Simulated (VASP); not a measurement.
# CsH (R3m) in VASP: a series of runs

Aim: see how the results for CsH move with the level of theory and the settings. Levels: r2SCAN, HSE06, PBE. Tasks: single point.

Everything below comes from runs of VASP 6.6.1. Logs are shortened: lines on timing, memory, paths and dates and some standing lists are left out, and cuts for length are marked.

## (1) The cell of the first run

It takes space group R3m (No. 160, trigonal). The conventional cell has a = 4.795 Å, b = 4.795 Å, c = 12.483 Å, α = 90.00°, β = 90.00°, γ = 120.00°. Within 3.9 Å of Cs (site symmetry 3m) lie 4 H at 2.99 to 3.02 Å. Within 3.9 Å of H (site symmetry 3m) lie 4 Cs at 2.99 to 3.02 Å.

## (2) Single point, r2SCAN (epitaxial 111 strain -3.0%)

The input, POSCAR:

```
CsH
1.0
    0.1421992977      3.5325186762      3.5325186762
    3.5325186762      0.1421992977      3.5325186762
    3.5325186762      3.5325186762      0.1421992977
Cs H
1 1
Direct
    0.0039655120      0.0039655120      0.0039655120
    0.2460344880      0.2460344880      0.2460344880
```

The input, INCAR.step1:

```
PREC = Accurate
ENCUT = 520
ISMEAR = 0
SIGMA = 0.01
LREAL = False
LASPH = True
NELM = 80
NBANDS = 12
GGA = PE
ALGO = Normal
EDIFF = 1E-4
LWAVE = True
LCHARG = False
```

The input, INCAR.step2:

```
PREC = Accurate
ENCUT = 520
EDIFF = 1E-6
ISMEAR = 0
SIGMA = 0.01
LREAL = False
LASPH = True
NELM = 80
ALGO = Normal
ISIF = 2
LWAVE = False
LCHARG = True
METAGGA = R2SCAN
LMIXTAU = True
LELF = True
LVHAR = True
NBANDS = 12
ISTART = 1
```

The input, KPOINTS:

```
regular mesh
0
Gamma
  6 6 6
```

Potentials or basis: VASP PAW PBE potentials, release 64 (Cs_sv, H).

The run is started by

```
$ cat potpaw_PBE.64/Cs_sv/POTCAR potpaw_PBE.64/H/POTCAR > POTCAR
$ cp INCAR.step1 INCAR
$ mpirun -np 1 vasp_std > vasp.out
$ cp INCAR.step2 INCAR
$ mpirun -np 1 vasp_std > vasp.out
```

OUTCAR:

```text
PREC = Accurate
   ENCUT = 520
   EDIFF = 1E-6
   ISMEAR = 0
   LREAL = False
   LASPH = True
   NELM = 80
   ISIF = 2
   METAGGA = R2SCAN
   ISTART = 1

 ion  position               nearest neighbor table
   1  0.004  0.004  0.004-
   2  0.246  0.246  0.246-

  LATTYP: Found a trigonal (rhomboedric) cell.
 ALAT       =     4.9977592014
 COS(alpha) =     0.5398170019

  Lattice vectors:

 A1 = (   0.1421992977,   3.5325186762,   3.5325186762)
 A2 = (   3.5325186762,   0.1421992977,   3.5325186762)
 A3 = (   3.5325186762,   3.5325186762,   0.1421992977)

Analysis of symmetry for initial positions (statically):
=====================================================================
 Subroutine PRICEL returns:
 Original cell was already a primitive cell.

 Routine SETGRP: Setting up the symmetry group for a
 trigonal (rhombohedral) supercell.

 Subroutine GETGRP returns: Found  6 space group operations
 (whereof  6 operations were pure point group operations)
 out of a pool of 12 trial point group operations.

The static configuration has the point symmetry C_3v.

Analysis of symmetry for dynamics (positions and initial velocities):
=====================================================================
 Subroutine PRICEL returns:
 Original cell was already a primitive cell.

 Routine SETGRP: Setting up the symmetry group for a
 trigonal (rhombohedral) supercell.

 Subroutine GETGRP returns: Found  6 space group operations
 (whereof  6 operations were pure point group operations)
 out of a pool of 12 trial point group operations.

The dynamic configuration has the point symmetry C_3v.

 Subroutine INISYM returns: Found  6 space group operations
 (whereof  6 operations are pure point group operations),
 and found     1 'primitive' translations

----------------------------------------------------------------------------------------

                                     Primitive cell

  volume of cell :      82.8419

  direct lattice vectors                    reciprocal lattice vectors
     0.142199298  3.532518676  3.532518676    -0.150388497  0.144568965  0.144568965
     3.532518676  0.142199298  3.532518676     0.144568965 -0.150388497  0.144568965
     3.532518676  3.532518676  0.142199298     0.144568965  0.144568965 -0.150388497

  length of vectors
     4.997759201  4.997759201  4.997759201     0.253805184  0.253805184  0.253805184

[... 88 lines left out ...]
   POTIM  = 0.5000    time-step for ionic-motion
   TEBEG  =    0.0;   TEEND  =   0.0 temperature during run
   PSTRESS=    0.0 pullay stress
   NELECT =      10.0000    total number of electrons
   NUPDOWN=      -1.0000    fix difference up-down
   EMIN   =  10.00;   EMAX   =-10.00  energy-range for DOS
   EFERMI =   0.00;   METHOD = LEGACY
   ISMEAR =     0;   SIGMA  =   0.01  broadening in eV -4-tet -1-fermi 0-gaus
   EFERMI_NEDOS =   21; number of points for ismear=-14 and -15
   IALGO  =     38    algorithm
   IMIX   =      4    mixing-type and parameters
     AMIX     =   0.40;   BMIX     =  1.00
     AMIX_MAG =   1.60;   BMIX_MAG =  1.00
  volume/ion in A,a.u.               =      41.42       279.52
  Fermi-wavevector in a.u.,A,eV,Ry     =   0.809080  1.528940  8.906517  0.654611
  Thomas-Fermi vector in A             =   1.918005
   LORBIT       =      0    0 simple, 1 ext, 2 COOP (PROOUT), +10 PAW based schemes
   METAGGA = R2SCAN    functional components
   LHFCALC =     F    Hartree Fock is set to
   AEXX    =    0.0000 exact exchange contribution
   IVDW    =     0    specifies the selected vdW correction
   LEPSILON=     F    determine dielectric tensor
   LRPA    =     F    only Hartree local field effects (RPA)
 non-spin polarized calculation
 Gauss-broadening in eV      SIGMA  =   0.01
  energy-cutoff  :      520.00
  volume of cell :       82.84
 maximum number of plane-waves:      2248
 NGX is ok and might be reduce to    40
   NGX = 19   NGY = 19   NGZ = 19

 number of electron      10.0000001 magnetization

 Free energy of the ion-electron system (eV)
  ---------------------------------------------------
  ext. energy  EPLUGINS =         0.00000000
  ---------------------------------------------------
  free energy    TOTEN  =       -28.80557155 eV

  energy without entropy =      -28.80557155  energy(sigma->0) =      -28.80557155

 E-fermi :  -1.0721     XC(G=0):  -6.4425

 val. band max:       -1.1292476261   @ k =  -0.3333   0.5000   0.1667
 cond. band min:       2.0044214487   @ k =   0.5000   0.5000   0.0000
 fundamental gap:      3.1336690749
 Fermi energy:        -1.0721302184

 k-point     1 :       0.0000    0.0000    0.0000
  band No.  band energies     occupation
      1     -22.8600      2.00000
      2      -9.1500      2.00000
      3      -9.1381      2.00000
      4      -9.1381      2.00000
      5      -2.1661      2.00000
      6       3.4018      0.00000
      7       4.1853      0.00000
      8       4.6136      0.00000
      9       4.6136      0.00000
     10       6.1772      0.00000
     11       6.1772      0.00000
     12       9.1878      0.00000
[... 331 lines left out ...]
 k-point    24 :      -0.3333    0.5000    0.1667
  band No.  band energies     occupation
      1     -22.8174      2.00000
      2      -9.5194      2.00000
      3      -9.3481      2.00000
      4      -9.2859      2.00000
      5      -1.1292      2.00000
      6       2.4433      0.00000
      7       3.5306      0.00000
      8       5.0700      0.00000
      9       7.2685      0.00000
     10       7.4353      0.00000
     11       7.6292      0.00000
     12       7.9789      0.00000

 [... further k-points ...]

------------------------ aborting loop because EDIFF is reached ----------------------------------------

  FORCE on cell =-STRESS in cart. coord.  units (eV):
  Direction    XX          YY          ZZ          XY          YZ          ZX
  --------------------------------------------------------------------------------------
  -------------------------------------------------------------------------------------
  Total        0.0986858      0.0986858      0.0986858     -0.0521624     -0.0521624     -0.0521624
  in kB        1.9086008      1.9086008      1.9086008     -1.0088298     -1.0088298     -1.0088298
  external PRESSURE =       1.9086008 kB  Pullay stress =       0.0000000 kB

 VOLUME and BASIS-vectors are now :
 -----------------------------------------------------------------------------
  energy-cutoff  :      520.00
  volume of cell :       82.84
      direct lattice vectors                 reciprocal lattice vectors
     0.142199298  3.532518676  3.532518676    -0.150388497  0.144568965  0.144568965
     3.532518676  0.142199298  3.532518676     0.144568965 -0.150388497  0.144568965
     3.532518676  3.532518676  0.142199298     0.144568965  0.144568965 -0.150388497

 POSITION                                       TOTAL-FORCE (eV/Angst)
 -----------------------------------------------------------------------------------
      0.02858      0.02858      0.02858         0.001537      0.001537      0.001537
      1.77323      1.77323      1.77323        -0.001537     -0.001537     -0.001537
 -----------------------------------------------------------------------------------
    total drift:                                0.000026      0.000026      0.000026

  FREE ENERGIE OF THE ION-ELECTRON SYSTEM (eV)
  ---------------------------------------------------
  free  energy   TOTEN  =       -28.8055715524 eV

  energy  without entropy=      -28.8055715524  energy(sigma->0) =      -28.80557155
```

It took 63 s on 1 thread of Intel Xeon 6975P-C (Granite Rapids), shared host; peak memory 0.26 GiB.

What came out:

* Free energy: -28.8056 eV
* Pressure: 0.2 GPa
* Band gap on the k mesh: 3.13 eV (least direct gap 3.17 eV)

Forces on the atoms (eV/Å):
```
Cs   0.002  0.002  0.002
H   -0.002 -0.002 -0.002
```

Stress tensor (GPa, compression positive):
```
 0.19 -0.10 -0.10
-0.10  0.19 -0.10
-0.10 -0.10  0.19
```

Levels at points of the mesh, in eV from the valence-band top:
```
           k point  band 3  band 4  band 5  band 6  band 7  band 8
(0.00, 0.00, 0.00)   -8.01   -8.01   -1.04    4.53    5.31    5.74
(0.50, 0.00, 0.00)   -8.08   -8.06   -0.29    4.07    5.27    5.66
(0.50, 0.50, 0.00)   -8.16   -8.14   -0.03    3.13    4.71    8.06
(0.50, 0.50, 0.50)   -8.05   -8.05   -0.24    3.72    5.63    5.63
```

Caveat: the cell differs from its parent crystal (epitaxial 111 strain -3.0%); the structure was generated, so it needn't be the stable form of CsH; the PAW data sets were made with another functional, which shifts forces and pressure a little; spin-orbit coupling is left out, which moves the levels of the heavy elements.

## (3) Single point, HSE06 (epitaxial 111 strain -3.0%)

POSCAR is that of step 2.

The input, INCAR.step1:

```
  ALGO = Normal
  EDIFF = 1E-5
  ENCUT = 520
  GGA = PE
  ISIF = 2
  ISMEAR = 0
  LASPH = T
  LCHARG = F
  LREAL = F
  LWAVE = T
  NBANDS = 12
  NELM = 100
  PREC = Accurate
  SIGMA = 0.01
```

The input, INCAR.step2:

```
  ALGO = Normal
  EDIFF = 1E-6
  ENCUT = 520
  GGA = PE
  HFSCREEN = 0.2079
  ISIF = 2
  ISMEAR = 0
  ISTART = 1
  LASPH = T
  LCHARG = F
  LHFCALC = T
  LREAL = F
  LWAVE = F
  NBANDS = 12
  NELM = 100
  PREC = Accurate
  PRECFOCK = Normal
  SIGMA = 0.01
```

The input, KPOINTS:

```
k-points
0
Gamma
  4 4 4
```

Potentials or basis: VASP PAW PBE potentials, release 64 (Cs_sv, H).

The run is started by

```
$ cat potpaw_PBE.64/Cs_sv/POTCAR potpaw_PBE.64/H/POTCAR > POTCAR
$ cp INCAR.step1 INCAR
$ mpirun -np 1 vasp_std > vasp.out
$ cp INCAR.step2 INCAR
$ mpirun -np 1 vasp_std > vasp.out
```

It took 4 min on 1 thread of Intel Xeon 6975P-C (Granite Rapids), shared host; peak memory 0.35 GiB.

Results (log left out):

```
Free energy            : -5.0749 eV
Pressure               : 0.2 GPa
Largest force          : 0.007 eV/Å
Band gap on the k mesh : 3.77 eV (least direct gap 3.81 eV)
```

Forces on the atoms (eV/Å):
```
Cs  -0.004 -0.004 -0.004
H    0.004  0.004  0.004
```

Stress tensor (GPa, compression positive):
```
 0.17 -0.13 -0.13
-0.13  0.17 -0.13
-0.13 -0.13  0.17
```

Levels at points of the mesh, in eV from the valence-band top:
```
           k point  band 3  band 4  band 5  band 6  band 7  band 8
(0.00, 0.00, 0.00)   -8.19   -8.19   -1.11    5.18    5.90    6.32
(0.50, 0.00, 0.00)   -8.26   -8.25   -0.31    4.68    5.87    6.26
(0.50, 0.50, 0.00)   -8.35   -8.33   -0.04    3.77    5.34    8.60
(0.50, 0.50, 0.50)   -8.23   -8.23   -0.26    4.32    6.23    6.23
```

Caveat: the cell differs from its parent crystal (epitaxial 111 strain -3.0%); the structure was generated, so it needn't be the stable form of CsH; the PAW data sets were made with another functional, which shifts forces and pressure a little; spin-orbit coupling is left out, which moves the levels of the heavy elements.

## (4) Single point, PBE (epitaxial 111 strain -3.0%)

The input, INCAR:

```
SYSTEM = CsH
ALGO     = Normal         ! electronic algorithm
EDIFF    = 1E-6           ! SCF threshold, eV
ENCUT    = 500            ! plane-wave cutoff, eV
GGA      = PE             ! functional
GGA_COMPAT= .FALSE.      
ISIF     = 2              ! what is computed and relaxed
ISMEAR   = 0              ! smearing method
LASPH    = .TRUE.         ! aspherical terms in the spheres
LCHARG   = .FALSE.        ! write CHGCAR
LREAL    = .FALSE.        ! projectors in reciprocal space
LWAVE    = .FALSE.        ! write WAVECAR
NBANDS   = 12             ! bands
NELM     = 120            ! most SCF steps
PREC     = Accurate       ! precision mode
SIGMA    = 0.01           ! smearing width, eV
```

The input, KPOINTS:

```
k-points
0
G
  4 4 4
  0 0 0
```

POSCAR is that of step 3.

Potentials or basis: VASP PAW PBE potentials, release 64 (Cs_sv, H).

The run is started by

```
$ cat potpaw_PBE.64/Cs_sv/POTCAR potpaw_PBE.64/H/POTCAR > POTCAR
$ mpirun -np 1 vasp_std > vasp.out
```

OUTCAR:

```text
SYSTEM = CsH
   EDIFF = 1E-6
   ENCUT = 500
   GGA = PE
   ISIF = 2
   ISMEAR = 0
   LASPH = .TRUE.
   LREAL = .FALSE.
   NELM = 120
   PREC = Accurate

 ion  position               nearest neighbor table
   1  0.004  0.004  0.004-
   2  0.246  0.246  0.246-

  LATTYP: Found a trigonal (rhomboedric) cell.
 ALAT       =     4.9977592014
 COS(alpha) =     0.5398170019

  Lattice vectors:

 A1 = (   0.1421992977,   3.5325186762,   3.5325186762)
[... 365 lines left out ...]
     12       7.4091      0.00000

------------------------ aborting loop because EDIFF is reached ----------------------------------------

  FORCE on cell =-STRESS in cart. coord.  units (eV):
  Direction    XX          YY          ZZ          XY          YZ          ZX
  --------------------------------------------------------------------------------------
  -------------------------------------------------------------------------------------
  Total        0.1054308      0.1054308      0.1054308     -0.0659958     -0.0659958     -0.0659958
  in kB        2.0390511      2.0390511      2.0390511     -1.2763716     -1.2763716     -1.2763716
  external PRESSURE =       2.0390511 kB  Pullay stress =       0.0000000 kB

 VOLUME and BASIS-vectors are now :
 -----------------------------------------------------------------------------
  energy-cutoff  :      500.00
  volume of cell :       82.84
      direct lattice vectors                 reciprocal lattice vectors
     0.142199298  3.532518676  3.532518676    -0.150388497  0.144568965  0.144568965
     3.532518676  0.142199298  3.532518676     0.144568965 -0.150388497  0.144568965
     3.532518676  3.532518676  0.142199298     0.144568965  0.144568965 -0.150388497

 POSITION                                       TOTAL-FORCE (eV/Angst)
 -----------------------------------------------------------------------------------
      0.02858      0.02858      0.02858        -0.004171     -0.004171     -0.004171
      1.77323      1.77323      1.77323         0.004171      0.004171      0.004171
 -----------------------------------------------------------------------------------
    total drift:                               -0.000025     -0.000025     -0.000025

  FREE ENERGIE OF THE ION-ELECTRON SYSTEM (eV)
  ---------------------------------------------------
  free  energy   TOTEN  =        -4.4372848862 eV

  energy  without entropy=       -4.4372848862  energy(sigma->0) =       -4.43728489
```

OSZICAR:

```text
N       E                     dE             d eps       ncg     rms          rms(c)
DAV:   1     0.483426162912E+02    0.48343E+02   -0.37270E+03   312   0.634E+02
DAV:   2    -0.653590889212E+00   -0.48996E+02   -0.47180E+02   408   0.110E+02
DAV:   3    -0.538447576972E+01   -0.47309E+01   -0.47188E+01   392   0.386E+01
DAV:   4    -0.543676818368E+01   -0.52292E-01   -0.52290E-01   360   0.474E+00
DAV:   5    -0.543704842180E+01   -0.28024E-03   -0.28024E-03   392   0.342E-01    0.407E+00
DAV:   6    -0.457776173731E+01    0.85929E+00   -0.66637E-01   344   0.300E+00    0.173E+00
DAV:   7    -0.439956752416E+01    0.17819E+00   -0.93598E-01   348   0.295E+00    0.827E-01
DAV:   8    -0.445720573696E+01   -0.57638E-01   -0.16468E-01   332   0.142E+00    0.673E-01
DAV:   9    -0.443686138318E+01    0.20344E-01   -0.69627E-02   352   0.931E-01    0.914E-02
DAV:  10    -0.443799969858E+01   -0.11383E-02   -0.76348E-03   344   0.305E-01    0.144E-01
DAV:  11    -0.443726663059E+01    0.73307E-03   -0.21029E-03   352   0.165E-01    0.171E-02
DAV:  12    -0.443728239693E+01   -0.15766E-04   -0.26200E-04   384   0.687E-02    0.484E-03
DAV:  13    -0.443728437969E+01   -0.19828E-05   -0.50358E-06   328   0.112E-02    0.180E-03
DAV:  14    -0.443728488621E+01   -0.50652E-06   -0.12555E-06   356   0.511E-03
   1 F= -.44372849E+01 E0= -.44372849E+01  d E =-.412641E-64
```

Wall time 13 s (1 thread of Intel Xeon 8481C, shared host); peak memory 0.2 GiB.

What came out:

- Free energy: -4.4373 eV
- Pressure: 0.2 GPa
- Largest force: 0.007 eV/Å
- Band gap on the k mesh: 2.85 eV (least direct gap 2.90 eV)

Forces on the atoms (eV/Å):
```
Cs  -0.004 -0.004 -0.004
H    0.004  0.004  0.004
```

Levels at points of the mesh, in eV from the valence-band top:
```tsv
k point	band 1	band 2	band 3	band 4	band 5	band 6	band 7	band 8	band 9	band 10
(0.00, 0.00, 0.00)	-21.11	-7.78	-7.76	-7.76	-1.09	4.24	4.84	5.24	5.24	6.72
(0.50, 0.00, 0.00)	-21.07	-8.22	-7.83	-7.82	-0.31	3.77	4.81	5.18	6.43	7.49
(0.50, 0.50, 0.00)	-21.07	-8.20	-7.91	-7.89	-0.05	2.85	4.37	7.56	7.71	7.93
(0.50, 0.50, 0.50)	-21.08	-8.17	-7.80	-7.80	-0.27	3.42	5.15	5.15	6.59	7.69
```

Caveat: the cell differs from its parent crystal (epitaxial 111 strain -3.0%); the structure was generated, so it needn't be the stable form of CsH; spin-orbit coupling is left out, which moves the levels of the heavy elements.

## (5) The runs side by side

| level | k mesh | cutoff (eV) | grid for exact exchange (PRECFOCK) | share of exact exchange | screening parameter | gap on the mesh (eV) | pressure (GPa) | largest force (eV/Å) |
| --- | --- | --- | --- | --- | --- | --- | --- | --- |
| r2SCAN | 6 × 6 × 6 | 520 | - | - | - | 3.13 | 0.2 | - |
| HSE06 | 4 × 4 × 4 | 520 | Normal | 0.25 | 0.2079 1/Å | 3.77 | 0.2 | 0.01 |
| PBE | 4 × 4 × 4 | 500 | - | - | - | 2.85 | 0.2 | 0.01 |

Alike in all rows: task single point; potentials or basis VASP PAW PBE potentials, release 64 (Cs_sv, H); no spin polarisation; cell as given; smearing gaussian 0.01 eV.

Caveats: the structure was generated, so it needn't be the stable form of CsH; spin-orbit coupling is left out, which moves the levels of the heavy elements; the PAW data sets were made with another functional, which shifts forces and pressure a little (at least some runs).

Absolute energies hang on the potentials; compare differences alone.
